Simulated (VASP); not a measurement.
# Sn3GeTe4 (Pm-3m) in VASP: single point with PBE

Aim: the single point of Sn3GeTe4 with PBE.

Everything below comes from runs of VASP 6.6.1. Logs are shortened: lines on timing, memory, paths and dates and some standing lists are left out, and cuts for length are marked.

## Step 1: The cell of the first run

Symmetry: Pm-3m, No. 221, cubic system. The conventional cell has a = 6.320 Å, b = 6.320 Å, c = 6.320 Å, α = 90.00°, β = 90.00°, γ = 90.00°. Within 4.2 Å of Sn (site symmetry 4/mmm) lie 6 Te at 3.16 Å. Within 4.2 Å of Ge (site symmetry m-3m) lie 6 Te at 3.16 Å. Te (site symmetry m-3m) has 6 Sn at 3.16 Å within 4.2 Å. Te (site symmetry 4/mmm) has 4 Sn at 3.16 Å and 2 Ge at 3.16 Å within 4.2 Å.

## Step 2: Single point, PBE

Input file INCAR:

```
SYSTEM = Sn3GeTe4
PREC     = Accurate       ! precision mode
ENCUT    = 520            ! plane-wave cutoff, eV
EDIFF    = 1E-6           ! SCF threshold, eV
ISMEAR   = 0              ! smearing method
SIGMA    = 0.01           ! smearing width, eV
LREAL    = .False.        ! projectors in reciprocal space
LASPH    = .True.         ! aspherical terms in the spheres
NELM     = 80             ! most SCF steps
ALGO     = Normal         ! electronic algorithm
ISIF     = 2              ! what is computed and relaxed
LWAVE    = .False.        ! write WAVECAR
LCHARG   = .False.        ! write CHGCAR
GGA      = PE             ! functional
NBANDS   = 50             ! bands
```

Input file KPOINTS:

```
regular mesh
0
Gamma
  6 6 6
  0 0 0
```

Input file POSCAR:

```
Sn3GeTe4
1.0
    6.3202446569      0.0000000000      0.0000000000
    0.0000000000      6.3202446569      0.0000000000
    0.0000000000      0.0000000000      6.3202446569
Sn Ge Te
3 1 4
Direct
    0.5000000000      0.0000000000      0.5000000000
    0.0000000000      0.5000000000      0.5000000000
    0.5000000000      0.5000000000      0.0000000000
    0.0000000000      0.0000000000      0.0000000000
    0.5000000000      0.5000000000      0.5000000000
    0.0000000000      0.5000000000      0.0000000000
    0.5000000000      0.0000000000      0.0000000000
    0.0000000000      0.0000000000      0.5000000000
```

Potentials or basis: VASP PAW PBE potentials, release 64 (Sn_d, Ge_d, Te).

Started as:

```
> cat potpaw_PBE.64/Sn_d/POTCAR potpaw_PBE.64/Ge_d/POTCAR potpaw_PBE.64/Te/POTCAR > POTCAR
> mpirun -np 1 vasp_std > vasp.out
```

OUTCAR:

```text
SYSTEM = Sn3GeTe4
   PREC = Accurate
   ENCUT = 520
   EDIFF = 1E-6
   ISMEAR = 0
   LREAL = .False.
   LASPH = .True.
   NELM = 80
   ISIF = 2
   GGA = PE

 ion  position               nearest neighbor table
   1  0.500  0.000  0.500-   5 3.16   7 3.16   8 3.16   7 3.16   5 3.16   8 3.16
   2  0.000  0.500  0.500-   5 3.16   6 3.16   8 3.16   6 3.16   8 3.16   5 3.16
   3  0.500  0.500  0.000-   5 3.16   6 3.16   7 3.16   5 3.16   7 3.16   6 3.16
   4  0.000  0.000  0.000-   6 3.16   7 3.16   8 3.16   8 3.16   6 3.16   7 3.16
   5  0.500  0.500  0.500-   1 3.16   2 3.16   3 3.16   3 3.16   1 3.16   2 3.16
   6  0.000  0.500  0.000-   2 3.16   3 3.16   4 3.16   2 3.16   4 3.16   3 3.16
   7  0.500  0.000  0.000-   1 3.16   3 3.16   4 3.16   1 3.16   3 3.16   4 3.16
   8  0.000  0.000  0.500-   1 3.16   2 3.16   4 3.16   4 3.16   2 3.16   1 3.16

  LATTYP: Found a simple cubic cell.
 ALAT       =     6.3202446569

  Lattice vectors:

 A1 = (   6.3202446569,   0.0000000000,   0.0000000000)
 A2 = (   0.0000000000,   6.3202446569,   0.0000000000)
 A3 = (   0.0000000000,   0.0000000000,   6.3202446569)

Analysis of symmetry for initial positions (statically):
=====================================================================
 Subroutine PRICEL returns:
 Original cell was already a primitive cell.

 Routine SETGRP: Setting up the symmetry group for a
 simple cubic supercell.

 Subroutine GETGRP returns: Found 48 space group operations
 (whereof 48 operations were pure point group operations)
 out of a pool of 48 trial point group operations.

The static configuration has the point symmetry O_h .

Analysis of symmetry for dynamics (positions and initial velocities):
=====================================================================
 Subroutine PRICEL returns:
 Original cell was already a primitive cell.

 Routine SETGRP: Setting up the symmetry group for a
 simple cubic supercell.

 Subroutine GETGRP returns: Found 48 space group operations
 (whereof 48 operations were pure point group operations)
 out of a pool of 48 trial point group operations.

The dynamic configuration has the point symmetry O_h .

 Subroutine INISYM returns: Found 48 space group operations
 (whereof 48 operations are pure point group operations),
 and found     1 'primitive' translations

----------------------------------------------------------------------------------------

                                     Primitive cell

  volume of cell :     252.4653

  direct lattice vectors                    reciprocal lattice vectors
     6.320244657  0.000000000  0.000000000     0.158221723  0.000000000  0.000000000
     0.000000000  6.320244657  0.000000000     0.000000000  0.158221723  0.000000000
     0.000000000  0.000000000  6.320244657     0.000000000  0.000000000  0.158221723

  length of vectors
     6.320244657  6.320244657  6.320244657     0.158221723  0.158221723  0.158221723

  position of ions in fractional coordinates (direct lattice)
     0.500000000  0.000000000  0.500000000
     0.000000000  0.500000000  0.500000000
     0.500000000  0.500000000  0.000000000
     0.000000000  0.000000000  0.000000000
     0.500000000  0.500000000  0.500000000
     0.000000000  0.500000000  0.000000000
     0.500000000  0.000000000  0.000000000
     0.000000000  0.000000000  0.500000000

  ion indices of the primitive-cell ions
   primitive index   ion index
                 1           1
                 2           2
                 3           3
                 4           4
                 5           5
                 6           6
                 7           7
                 8           8

----------------------------------------------------------------------------------------

 KPOINTS: regular mesh

Automatic generation of k-mesh.
 Grid dimensions read from file:
 generate k-points for:    6    6    6

 Generating k-lattice:

  Cartesian coordinates                     Fractional coordinates (reciprocal lattice)
     0.026370287  0.000000000  0.000000000     0.166666667  0.000000000  0.000000000
     0.000000000  0.026370287  0.000000000     0.000000000  0.166666667  0.000000000
     0.000000000  0.000000000  0.026370287     0.000000000  0.000000000  0.166666667

  Length of vectors
     0.026370287  0.026370287  0.026370287

  Shift w.r.t. Gamma in fractional coordinates (k-lattice)
     0.000000000  0.000000000  0.000000000

 Subroutine IBZKPT returns following result:
 ===========================================

 Found     20 irreducible k-points:

 Following reciprocal coordinates:
            Coordinates               Weight
  0.000000  0.000000  0.000000      1.000000
  0.166667  0.000000  0.000000      6.000000
  0.333333  0.000000  0.000000      6.000000
  0.500000  0.000000  0.000000      3.000000
  0.166667  0.166667  0.000000     12.000000
  0.333333  0.166667  0.000000     24.000000
[... 12 lines left out ...]
  0.500000  0.500000  0.333333      6.000000
  0.500000  0.500000  0.500000      1.000000
   k-points           NKPTS =     20   k-points in BZ     NKDIM =     20   number of bands    NBANDS=     50
   number of dos      NEDOS =    301   number of ions     NIONS =      8
   total plane-waves  NPLWV = 110592
   dimension x,y,z NGX =    48 NGY =   48 NGZ =   48
   dimension x,y,z NGXF=    96 NGYF=   96 NGZF=   96
   ions per type =               3   1   4
   NGX,Y,Z   is equivalent  to a cutoff of  12.63, 12.63, 12.63 a.u.
   NGXF,Y,Z  is equivalent  to a cutoff of  25.25, 25.25, 25.25 a.u.
 SYSTEM =  Sn3GeTe4
   PREC   = accura    normal or accurate (medium, high low for compatibility)
   ISTART =      0    job   : 0-new  1-cont  2-samecut
   ICHARG =      2    charge: 1-file 2-atom 10-const
   ISPIN  =      1    spin polarized calculation?
   LNONCOLLINEAR =      F non collinear calculations
   LSORBIT =      F    spin-orbit coupling
   LASPH  =      T    aspherical Exc in radial PAW
   ENCUT  =  520.0 eV  38.22 Ry    6.18 a.u.  11.75 11.75 11.75*2*pi/ulx,y,z
   NELM   =     80;   NELMIN=  2; NELMDL= -5     # of ELM steps
   EDIFF  = 0.1E-05   stopping-criterion for ELM
   LREAL  =      F    real-space projection
   EDIFFG = 0.1E-04   stopping-criterion for IOM
   NSW    =      0    number of steps for IOM
   IBRION =     -1    ionic relax: 0-MD 1-quasi-New 2-CG
   NFREE  =      0    steps in history (QN), initial steepest desc. (CG)
   ISIF   =      2    stress and relaxation
   ISYM   =      2    0-nonsym 1-usesym 2-fastsym
   POTIM  = 0.5000    time-step for ionic-motion
   TEBEG  =    0.0;   TEEND  =   0.0 temperature during run
   PSTRESS=    0.0 pullay stress
   NELECT =      80.0000    total number of electrons
   NUPDOWN=      -1.0000    fix difference up-down
   EMIN   =  10.00;   EMAX   =-10.00  energy-range for DOS
   EFERMI =   0.00;   METHOD = LEGACY
   ISMEAR =     0;   SIGMA  =   0.01  broadening in eV -4-tet -1-fermi 0-gaus
   EFERMI_NEDOS =   21; number of points for ismear=-14 and -15
   IALGO  =     38    algorithm
   IMIX   =      4    mixing-type and parameters
     AMIX     =   0.40;   BMIX     =  1.00
     AMIX_MAG =   1.60;   BMIX_MAG =  1.00
  volume/ion in A,a.u.               =      31.56       212.96
  Fermi-wavevector in a.u.,A,eV,Ry     =   1.116103  2.109129 16.948585  1.245686
  Thomas-Fermi vector in A             =   2.252714
   LORBIT       =      0    0 simple, 1 ext, 2 COOP (PROOUT), +10 PAW based schemes
   GGA     = PE    functional components
   LHFCALC =     F    Hartree Fock is set to
   AEXX    =    0.0000 exact exchange contribution
   IVDW    =     0    specifies the selected vdW correction
   LEPSILON=     F    determine dielectric tensor
   LRPA    =     F    only Hartree local field effects (RPA)
 non-spin polarized calculation
 Gauss-broadening in eV      SIGMA  =   0.01
  energy-cutoff  :      520.00
  volume of cell :      252.47
 maximum number of plane-waves:      6859
 NGX is ok and might be reduce to    48
   NGX = 23   NGY = 23   NGZ = 23

 number of electron      80.0000008 magnetization

 Free energy of the ion-electron system (eV)
  ---------------------------------------------------
  ext. energy  EPLUGINS =         0.00000000
  ---------------------------------------------------
  free energy    TOTEN  =       -30.32706205 eV

  energy without entropy =      -30.32706205  energy(sigma->0) =      -30.32706205

 E-fermi :   6.3083     XC(G=0):  -9.3683

 val. band max:        6.2145229659   @ k =   0.5000   0.5000   0.5000
 cond. band min:       6.4011368872   @ k =   0.5000   0.5000   0.5000
 fundamental gap:      0.1866139213
 Fermi energy:         6.3083036175

 k-point     1 :       0.0000    0.0000    0.0000
  band No.  band energies     occupation
      1     -19.1369      2.00000
      2     -19.1369      2.00000
      3     -19.1349      2.00000
      4     -19.1349      2.00000
      5     -19.1349      2.00000
      6     -15.5816      2.00000
[... 42 lines left out ...]
     49      10.7881      0.00000
     50      11.2183      0.00000

 k-point     2 :       0.1667    0.0000    0.0000
  band No.  band energies     occupation
      1     -19.1369      2.00000
      2     -19.1369      2.00000
      3     -19.1349      2.00000
      4     -19.1349      2.00000
      5     -19.1349      2.00000
      6     -15.5805      2.00000
[... 42 lines left out ...]
     49      10.7154      0.00000
     50      10.7244      0.00000

 k-point     3 :       0.3333    0.0000    0.0000
  band No.  band energies     occupation
      1     -19.1369      2.00000
      2     -19.1369      2.00000
      3     -19.1349      2.00000
      4     -19.1349      2.00000
      5     -19.1349      2.00000
      6     -15.5777      2.00000
[... 890 lines left out ...]
     49       7.4751      0.00000
     50       8.0930      0.00000

 k-point    20 :       0.5000    0.5000    0.5000
  band No.  band energies     occupation
      1     -19.1369      2.00000
      2     -19.1369      2.00000
      3     -19.1349      2.00000
      4     -19.1349      2.00000
      5     -19.1349      2.00000
      6     -15.5692      2.00000
[... 42 lines left out ...]
     49       6.7344      0.00000
     50       6.7764      0.00000

------------------------ aborting loop because EDIFF is reached ----------------------------------------

  FORCE on cell =-STRESS in cart. coord.  units (eV):
  Direction    XX          YY          ZZ          XY          YZ          ZX
  --------------------------------------------------------------------------------------
  -------------------------------------------------------------------------------------
  Total       -0.0560968     -0.0560968     -0.0560968      0.0000000      0.0000000      0.0000000
  in kB       -0.3559978     -0.3559978     -0.3559978      0.0000000      0.0000000      0.0000000
  external PRESSURE =      -0.3559978 kB  Pullay stress =       0.0000000 kB

 VOLUME and BASIS-vectors are now :
 -----------------------------------------------------------------------------
  energy-cutoff  :      520.00
  volume of cell :      252.47
      direct lattice vectors                 reciprocal lattice vectors
     6.320244657  0.000000000  0.000000000     0.158221723  0.000000000  0.000000000
     0.000000000  6.320244657  0.000000000     0.000000000  0.158221723  0.000000000
     0.000000000  0.000000000  6.320244657     0.000000000  0.000000000  0.158221723

 POSITION                                       TOTAL-FORCE (eV/Angst)
 -----------------------------------------------------------------------------------
      3.16012      0.00000      3.16012         0.000000      0.000000      0.000000
      0.00000      3.16012      3.16012         0.000000      0.000000      0.000000
      3.16012      3.16012      0.00000         0.000000      0.000000      0.000000
      0.00000      0.00000      0.00000         0.000000      0.000000      0.000000
      3.16012      3.16012      3.16012         0.000000      0.000000      0.000000
      0.00000      3.16012      0.00000         0.000000      0.000000      0.000000
      3.16012      0.00000      0.00000         0.000000      0.000000      0.000000
      0.00000      0.00000      3.16012         0.000000      0.000000      0.000000
 -----------------------------------------------------------------------------------
    total drift:                                0.000000      0.000000     -0.000000

  FREE ENERGIE OF THE ION-ELECTRON SYSTEM (eV)
  ---------------------------------------------------
  free  energy   TOTEN  =       -30.3270620508 eV

  energy  without entropy=      -30.3270620508  energy(sigma->0) =      -30.32706205
```

Wall time 3.2 min (1 thread of Intel Xeon Platinum 8488C (Sapphire Rapids), shared host); peak memory 0.46 GiB.

What came out:

* Free energy: -30.3271 eV
* Pressure: 0.0 GPa
* Band gap on the k mesh: 0.19 eV, direct

Levels at points of the mesh, in eV from the valence-band top:
```
           k point  band 36  band 37  band 38  band 39  band 40  band 41  band 42  band 43  band 44  band 45
(0.00, 0.00, 0.00)    -3.48    -3.48    -1.93    -1.93    -1.93     2.45     2.45     2.45     3.18     3.18
(0.50, 0.00, 0.00)    -2.79    -2.02    -1.85    -0.82    -0.63     0.66     1.02     1.96     2.12     3.23
(0.50, 0.50, 0.00)    -1.71    -1.37    -0.86    -0.86    -0.82     0.71     0.71     1.07     1.10     1.12
(0.50, 0.50, 0.50)    -1.51    -0.83     0.00     0.00     0.00     0.19     0.26     0.26     0.26     0.34
```

Caveat: spin-orbit coupling is left out, which moves the levels of the heavy elements. A k mesh can miss the band edges.
